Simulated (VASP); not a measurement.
# Pt (Im-3m) in VASP: a series of runs

Pt is run at these levels: PBEsol; tasks: single point, relaxation of cell and atoms.

Program: VASP 6.6.1. These are calculated values, not measurements. Logs are shortened: lines on timing, memory, paths and dates and some standing lists are left out, and cuts for length are marked.

## (1) The cell of the first run

It takes space group Im-3m (No. 229, cubic). The conventional cell has a = 3.168 Å, b = 3.168 Å, c = 3.168 Å, α = 90.00°, β = 90.00°, γ = 90.00°. Within 3.6 Å of Pt (site symmetry m-3m) lie 14 Pt at 2.74 to 3.17 Å.

This isn't the form of Pt at room conditions, which is fcc.

## (2) Single point, PBEsol

Input file INCAR:

```
PREC = Accurate
ENCUT = 500
EDIFF = 1E-6
ISMEAR = 0
SIGMA = 0.1
LREAL = F
LASPH = T
NELM = 120
ALGO = Normal
ISIF = 2
LWAVE = F
LCHARG = F
GGA = PS
NBANDS = 11
GGA_COMPAT = F
```

Input file KPOINTS:

```
Automatic mesh
0
Gamma
  8 8 8
```

Input file POSCAR:

```
Pt
1.0
   -1.5842200000      1.5842200000      1.5842200000
    1.5842200000     -1.5842200000      1.5842200000
    1.5842200000      1.5842200000     -1.5842200000
Pt
1
Direct
    0.0000000000      0.0000000000      0.0000000000
```

Potentials or basis: VASP PAW PBE potentials, release 64 (Pt).

Launch:

```sh
$ cat potpaw_PBE.64/Pt/POTCAR > POTCAR
$ mpirun -np 1 vasp_std > vasp.out
```

OUTCAR:

```text
PREC = Accurate
   ENCUT = 500
   EDIFF = 1E-6
   ISMEAR = 0
   LREAL = F
   LASPH = T
   NELM = 120
   ISIF = 2
   GGA = PS

 ion  position               nearest neighbor table
   1  0.000  0.000  0.000-

  LATTYP: Found a body centered cubic cell.
 ALAT       =     3.1684400000

  Lattice vectors:

 A1 = (  -1.5842200000,   1.5842200000,   1.5842200000)
 A2 = (   1.5842200000,  -1.5842200000,   1.5842200000)
 A3 = (   1.5842200000,   1.5842200000,  -1.5842200000)

Analysis of symmetry for initial positions (statically):
=====================================================================
 Subroutine PRICEL returns:
 Original cell was already a primitive cell.

 Routine SETGRP: Setting up the symmetry group for a
 body centered cubic supercell.

 Subroutine GETGRP returns: Found 48 space group operations
 (whereof 48 operations were pure point group operations)
 out of a pool of 48 trial point group operations.

The static configuration has the point symmetry O_h .

Analysis of symmetry for dynamics (positions and initial velocities):
=====================================================================
 Subroutine PRICEL returns:
 Original cell was already a primitive cell.

 Routine SETGRP: Setting up the symmetry group for a
 body centered cubic supercell.

 Subroutine GETGRP returns: Found 48 space group operations
 (whereof 48 operations were pure point group operations)
 out of a pool of 48 trial point group operations.

The dynamic configuration has the point symmetry O_h .

 Subroutine INISYM returns: Found 48 space group operations
 (whereof 48 operations are pure point group operations),
 and found     1 'primitive' translations

----------------------------------------------------------------------------------------

                                     Primitive cell

  volume of cell :      15.9040

  direct lattice vectors                    reciprocal lattice vectors
    -1.584220000  1.584220000  1.584220000     0.000000000  0.315612731  0.315612731
     1.584220000 -1.584220000  1.584220000     0.315612731  0.000000000  0.315612731
     1.584220000  1.584220000 -1.584220000     0.315612731  0.315612731  0.000000000

  length of vectors
     2.743949530  2.743949530  2.743949530     0.446343804  0.446343804  0.446343804

  position of ions in fractional coordinates (direct lattice)
     0.000000000  0.000000000  0.000000000

  ion indices of the primitive-cell ions
   primitive index   ion index
                 1           1

----------------------------------------------------------------------------------------

 KPOINTS: Automatic mesh

Automatic generation of k-mesh.
 Grid dimensions read from file:
 generate k-points for:    8    8    8

 Generating k-lattice:

  Cartesian coordinates                     Fractional coordinates (reciprocal lattice)
     0.000000000  0.039451591  0.039451591     0.125000000  0.000000000  0.000000000
     0.039451591  0.000000000  0.039451591     0.000000000  0.125000000  0.000000000
     0.039451591  0.039451591  0.000000000     0.000000000  0.000000000  0.125000000

  Length of vectors
     0.055792976  0.055792976  0.055792976

  Shift w.r.t. Gamma in fractional coordinates (k-lattice)
     0.000000000  0.000000000  0.000000000

 Subroutine IBZKPT returns following result:
 ===========================================

 Found     29 irreducible k-points:

 Following reciprocal coordinates:
            Coordinates               Weight
  0.000000  0.000000  0.000000      1.000000
  0.125000  0.000000  0.000000     12.000000
  0.250000  0.000000  0.000000     12.000000
  0.375000  0.000000  0.000000     12.000000
  0.500000  0.000000  0.000000      6.000000
  0.125000  0.125000  0.000000     24.000000
[... 16 lines left out ...]
 -0.250000  0.250000  0.250000      6.000000
 -0.375000  0.375000  0.250000     24.000000
 [... further k-points ...]
   k-points           NKPTS =     29   k-points in BZ     NKDIM =     29   number of bands    NBANDS=     11
   number of dos      NEDOS =    301   number of ions     NIONS =      1
   total plane-waves  NPLWV =   8000
   dimension x,y,z NGX =    20 NGY =   20 NGZ =   20
   dimension x,y,z NGXF=    40 NGYF=   40 NGZF=   40
   ions per type =               1
   NGX,Y,Z   is equivalent  to a cutoff of  12.12, 12.12, 12.12 a.u.
   NGXF,Y,Z  is equivalent  to a cutoff of  24.23, 24.23, 24.23 a.u.
 SYSTEM =  unknown system
   PREC   = accura    normal or accurate (medium, high low for compatibility)
   ISTART =      0    job   : 0-new  1-cont  2-samecut
   ICHARG =      2    charge: 1-file 2-atom 10-const
   ISPIN  =      1    spin polarized calculation?
   LNONCOLLINEAR =      F non collinear calculations
   LSORBIT =      F    spin-orbit coupling
   LASPH  =      T    aspherical Exc in radial PAW
   ENCUT  =  500.0 eV  36.75 Ry    6.06 a.u.   5.00  5.00  5.00*2*pi/ulx,y,z
   NELM   =    120;   NELMIN=  2; NELMDL= -5     # of ELM steps
   EDIFF  = 0.1E-05   stopping-criterion for ELM
   LREAL  =      F    real-space projection
   EDIFFG = 0.1E-04   stopping-criterion for IOM
   NSW    =      0    number of steps for IOM
   IBRION =     -1    ionic relax: 0-MD 1-quasi-New 2-CG
   NFREE  =      0    steps in history (QN), initial steepest desc. (CG)
   ISIF   =      2    stress and relaxation
   ISYM   =      2    0-nonsym 1-usesym 2-fastsym
   POTIM  = 0.5000    time-step for ionic-motion
   TEBEG  =    0.0;   TEEND  =   0.0 temperature during run
   PSTRESS=    0.0 pullay stress
   NELECT =      10.0000    total number of electrons
   NUPDOWN=      -1.0000    fix difference up-down
   EMIN   =  10.00;   EMAX   =-10.00  energy-range for DOS
   EFERMI =   0.00;   METHOD = LEGACY
   ISMEAR =     0;   SIGMA  =   0.10  broadening in eV -4-tet -1-fermi 0-gaus
   EFERMI_NEDOS =   21; number of points for ismear=-14 and -15
   IALGO  =     38    algorithm
   IMIX   =      4    mixing-type and parameters
     AMIX     =   0.40;   BMIX     =  1.00
     AMIX_MAG =   1.60;   BMIX_MAG =  1.00
  volume/ion in A,a.u.               =      15.90       107.33
  Fermi-wavevector in a.u.,A,eV,Ry     =   1.402510  2.650360 26.763132  1.967035
  Thomas-Fermi vector in A             =   2.525265
   LORBIT       =      0    0 simple, 1 ext, 2 COOP (PROOUT), +10 PAW based schemes
   GGA     = PS    functional components
   LHFCALC =     F    Hartree Fock is set to
   AEXX    =    0.0000 exact exchange contribution
   IVDW    =     0    specifies the selected vdW correction
   LEPSILON=     F    determine dielectric tensor
   LRPA    =     F    only Hartree local field effects (RPA)
 non-spin polarized calculation
 Gauss-broadening in eV      SIGMA  =   0.10
  energy-cutoff  :      500.00
  volume of cell :       15.90
 maximum number of plane-waves:       420
   NGX =  9   NGY =  9   NGZ =  9

 number of electron      10.0000000 magnetization

 Free energy of the ion-electron system (eV)
  ---------------------------------------------------
  ext. energy  EPLUGINS =         0.00000000
  ---------------------------------------------------
  free energy    TOTEN  =        -6.76383019 eV

  energy without entropy =       -6.74804443  energy(sigma->0) =       -6.75593731

 E-fermi :   9.9716     XC(G=0): -13.3049

 val. band max:        9.9602439681   @ k =  -0.3750   0.3750   0.1250
 cond. band min:       9.9851832120   @ k =  -0.3750   0.5000   0.1250
 fundamental gap:      0.0249392438
 Fermi energy:         9.9715750583

 k-point     1 :       0.0000    0.0000    0.0000
  band No.  band energies     occupation
      1       0.4057      2.00000
      2       6.4729      2.00000
      3       6.4730      2.00000
      4       6.4730      2.00000
      5       8.9581      2.00000
      6       8.9581      2.00000
      7      26.9843      0.00000
      8      26.9843      0.00000
      9      26.9843      0.00000
     10      36.9105      0.00000
     11      36.9112      0.00000

 k-point     2 :       0.1250    0.0000    0.0000
  band No.  band energies     occupation
      1       1.0220      2.00000
      2       6.2384      2.00000
      3       6.4611      2.00000
      4       6.9706      2.00000
      5       8.6959      2.00000
      6       8.9772      2.00000
      7      27.1368      0.00000
      8      27.2070      0.00000
      9      27.8908      0.00000
     10      33.1069      0.00000
     11      33.2700      0.00000

 k-point     3 :       0.2500    0.0000    0.0000
  band No.  band energies     occupation
      1       2.5079      2.00000
      2       5.7152      2.00000
      3       6.5027      2.00000
      4       8.3356      2.00000
      5       8.5293      2.00000
      6       9.0603      2.00000
      7      24.3026      0.00000
      8      25.9118      0.00000
      9      30.2951      0.00000
     10      31.3289      0.00000
     11      32.3246      0.00000

 k-point     4 :       0.3750    0.0000    0.0000
  band No.  band energies     occupation
      1       3.3632      2.00000
      2       5.2416      2.00000
      3       7.9178      2.00000
      4       8.8418      2.00000
      5       9.2006      2.00000
      6      10.0655      0.18427
      7      19.2040      0.00000
      8      23.9297      0.00000
      9      27.3652      0.00000
     10      33.2563      0.00000
     11      33.5673      0.00000
[... 239 lines left out ...]
 k-point    22 :       0.2500    0.2500    0.2500
  band No.  band energies     occupation
      1       5.6644      2.00000
      2       5.6644      2.00000
      3       5.6644      2.00000
      4       9.3452      2.00000
      5       9.3452      2.00000
      6      14.5893      0.00000
      7      19.2373      0.00000
      8      19.2373      0.00000
      9      19.2373      0.00000
     10      37.8372      0.00000
     11      37.8372      0.00000

 k-point    23 :      -0.2500    0.2500    0.2500
  band No.  band energies     occupation
      1       4.2715      2.00000
      2       6.0904      2.00000
      3       7.1884      2.00000
      4       7.1884      2.00000
      5       8.2471      2.00000
      6       9.9567      1.16647
      7      24.3718      0.00000
      8      26.2319      0.00000
      9      26.2319      0.00000
     10      27.5869      0.00000
     11      35.8418      0.00000

 k-point    24 :      -0.3750    0.3750    0.2500
  band No.  band energies     occupation
      1       4.7992      2.00000
      2       5.3746      2.00000
      3       7.1995      2.00000
      4       7.8504      2.00000
      5       9.7292      1.99939
      6      11.5680      0.00000
      7      20.5673      0.00000
      8      23.3654      0.00000
      9      25.6603      0.00000
     10      28.7083      0.00000
     11      35.1148      0.00000

 [... further k-points ...]

------------------------ aborting loop because EDIFF is reached ----------------------------------------

  FORCE on cell =-STRESS in cart. coord.  units (eV):
  Direction    XX          YY          ZZ          XY          YZ          ZX
  --------------------------------------------------------------------------------------
  -------------------------------------------------------------------------------------
  Total       -0.9715110     -0.9715110     -0.9715110     -0.0000000     -0.0000000     -0.0000000
  in kB      -97.8705045    -97.8705045    -97.8705045     -0.0000000     -0.0000000     -0.0000000
  external PRESSURE =     -97.8705045 kB  Pullay stress =       0.0000000 kB

 VOLUME and BASIS-vectors are now :
 -----------------------------------------------------------------------------
  energy-cutoff  :      500.00
  volume of cell :       15.90
      direct lattice vectors                 reciprocal lattice vectors
    -1.584220000  1.584220000  1.584220000     0.000000000  0.315612731  0.315612731
     1.584220000 -1.584220000  1.584220000     0.315612731  0.000000000  0.315612731
     1.584220000  1.584220000 -1.584220000     0.315612731  0.315612731  0.000000000

 POSITION                                       TOTAL-FORCE (eV/Angst)
 -----------------------------------------------------------------------------------
      0.00000      0.00000      0.00000        -0.000000     -0.000000     -0.000000
 -----------------------------------------------------------------------------------
    total drift:                                0.000000     -0.000000      0.000000

  FREE ENERGIE OF THE ION-ELECTRON SYSTEM (eV)
  ---------------------------------------------------
  free  energy   TOTEN  =        -6.7638301852 eV

  energy  without entropy=       -6.7480444334  energy(sigma->0) =       -6.75593731
```

It took 6.5 s on 1 thread of Intel Xeon 8481C, shared host; peak memory 0.12 GiB.

What came out:

| Quantity | Value |
| --- | --- |
| Free energy | -6.7638 eV |
| Pressure | -9.8 GPa |
| Band gap on the k mesh | zero (bands 5 and 6 overlap by 1.93 eV) |

Caveat: the cell stands under tension; the PAW data sets were made with another functional, which shifts forces and pressure a little; spin-orbit coupling is left out, which moves the levels of the heavy elements.

## (3) Single point, PBEsol

This run uses another cell than the first one, of 15.20 Å³/atom.

Input file INCAR:

```
SYSTEM = Pt
PREC = Accurate ; ENCUT = 500
EDIFF = 1E-6 ; ISMEAR = 0
SIGMA = 0.1 ; LREAL = .FALSE.
LASPH = .TRUE. ; NELM = 120
ALGO = Normal ; ISIF = 2
LWAVE = .FALSE. ; LCHARG = .FALSE.
GGA = PS ; NBANDS = 11
GGA_COMPAT = .FALSE.
```

Input file KPOINTS:

```
Automatic mesh
0
G
  18 18 18
  0 0 0
```

Input file POSCAR:

```
Pt
1.0
   -1.5604422864      1.5604422864      1.5604422864
    1.5604422864     -1.5604422864      1.5604422864
    1.5604422864      1.5604422864     -1.5604422864
Pt
1
Direct
    0.0000000000      0.0000000000      0.0000000000
```

Potentials or basis: VASP PAW PBE potentials, release 64 (Pt).

Launch:

```sh
$ cat potpaw_PBE.64/Pt/POTCAR > POTCAR
$ mpirun -np 1 vasp_std > vasp.out
```

It took 20 s on 1 thread of Intel Xeon (Emerald Rapids), shared host; peak memory 0.15 GiB.

It converged, with:

```
Free energy            : -6.8583 eV
Pressure               : -0.4 GPa
Band gap on the k mesh : zero (bands 5 and 6 overlap by 2.25 eV)
```

Levels at points of the mesh, in eV from the Fermi level:
```
           k point  band 2  band 3  band 4  band 5  band 6  band 7  band 8  band 9
(0.00, 0.00, 0.00)   -3.75   -3.75   -3.75   -1.08   -1.08   17.03   17.03   17.03
(0.50, 0.00, 0.00)   -5.27   -1.28   -0.73    0.04    1.10    6.56   13.20   16.09
(0.50, 0.50, 0.50)   -6.51    0.53    0.53    0.53    7.65    7.65    7.65   13.25
```

Caveat: the PAW data sets were made with another functional, which shifts forces and pressure a little; spin-orbit coupling is left out, which moves the levels of the heavy elements.

## (4) Relaxation of cell and atoms, PBEsol

This run uses another cell than the first one, of 15.29 Å³/atom.

Input file INCAR:

```
SYSTEM = Pt
ALGO = Normal
EDIFF = 1E-7
EDIFFG = -0.005
ENCUT = 500
GGA = PS
GGA_COMPAT = .False.
IBRION = 2
ISIF = 3
ISMEAR = 0
LASPH = .True.
LCHARG = .False.
LREAL = .False.
LWAVE = .False.
NELM = 120
NELMIN = 4
NSW = 100
PREC = Accurate
SIGMA = 0.1
```

Input file KPOINTS:

```
k-points
0
Gamma
  18 18 18
  0 0 0
```

Input file POSCAR:

```
Pt
1.0
   -1.5634467082      1.5634467082      1.5634467082
    1.5634467082     -1.5634467082      1.5634467082
    1.5634467082      1.5634467082     -1.5634467082
Pt
1
Direct
    0.0000000000      0.0000000000      0.0000000000
```

Launch:

```sh
$ cat potpaw_PBE.64/Pt/POTCAR > POTCAR
$ mpirun -np 1 vasp_std > vasp.out
```

Run time: 28 s. Hardware: 1 thread of Intel Xeon 8481C, shared host; peak memory 0.16 GiB.

The run converged. Its results:

| Item | Value |
| --- | --- |
| Free energy | -6.8584 eV |
| Relaxed volume | 15.18 Å³/atom |
| Relaxed cell | a = 2.701 Å, b = 2.701 Å, c = 2.701 Å, α = 109.47°, β = 109.47°, γ = 109.47° |
| Space group after relaxing (to 0.1 Å) | Im-3m (No. 229) |
| Energy gained by relaxing | 0.7 meV/atom |
| Ionic steps | 3 |
| Pressure after relaxing | 0.0 GPa |
| Band gap on the k mesh | zero (bands 5 and 6 overlap by 2.25 eV) |

Step by step:
```csv
step,energy change (eV),largest force (eV/Å),pressure (GPa),volume (Å³)
1,0.0000,0.0000,-1.97,15.29
2,0.0047,0.0000,5.90,14.88
3,-0.0007,0.0000,-0.01,15.18
```

Final structure:
```yaml
crystal:
  lattice:
    - [-1.55971, 1.55971, 1.55971]
    - [1.55971, -1.55971, 1.55971]
    - [1.55971, 1.55971, -1.55971]
  atoms:
    - { symbol: Pt, position: [0.00000, 0.00000, 0.00000] }
```

Levels at points of the mesh, in eV from the Fermi level:
```
           k point  band 2  band 3  band 4  band 5  band 6  band 7  band 8  band 9
(0.00, 0.00, 0.00)   -3.76   -3.76   -3.76   -1.09   -1.09   17.03   17.03   17.03
(0.50, 0.00, 0.00)   -5.28   -1.28   -0.73    0.03    1.10    6.57   13.20   16.11
(0.50, 0.50, 0.50)   -6.53    0.53    0.53    0.53    7.66    7.66    7.66   13.27
```

Caveat: the PAW data sets were made with another functional, which shifts forces and pressure a little; spin-orbit coupling is left out, which moves the levels of the heavy elements.

## (5) The runs side by side

```tsv
task	cell	k mesh	gap on the mesh (eV)	pressure (GPa)
single point	a = 2.744 Å, angles 109.5°, 1 atom	8 × 8 × 8	none	-9.8
single point	a = 2.703 Å, angles 109.5°, 1 atom	18 × 18 × 18	none	-0.4
relaxation of cell and atoms	relaxed from a = 2.708 Å, angles 109.5°, 1 atom	18 × 18 × 18	none	0.0
```

Alike in all rows: level PBEsol; potentials or basis VASP PAW PBE potentials, release 64 (Pt); no spin polarisation; cutoff (eV) 500; smearing gaussian 0.1 eV.

Caveats: the PAW data sets were made with another functional, which shifts forces and pressure a little; spin-orbit coupling is left out, which moves the levels of the heavy elements; the cell stands under tension (at least some runs).

Absolute energies hang on the potentials; compare differences alone.

The gap in the log of VASP goes by the Fermi energy; the results here count the filled bands.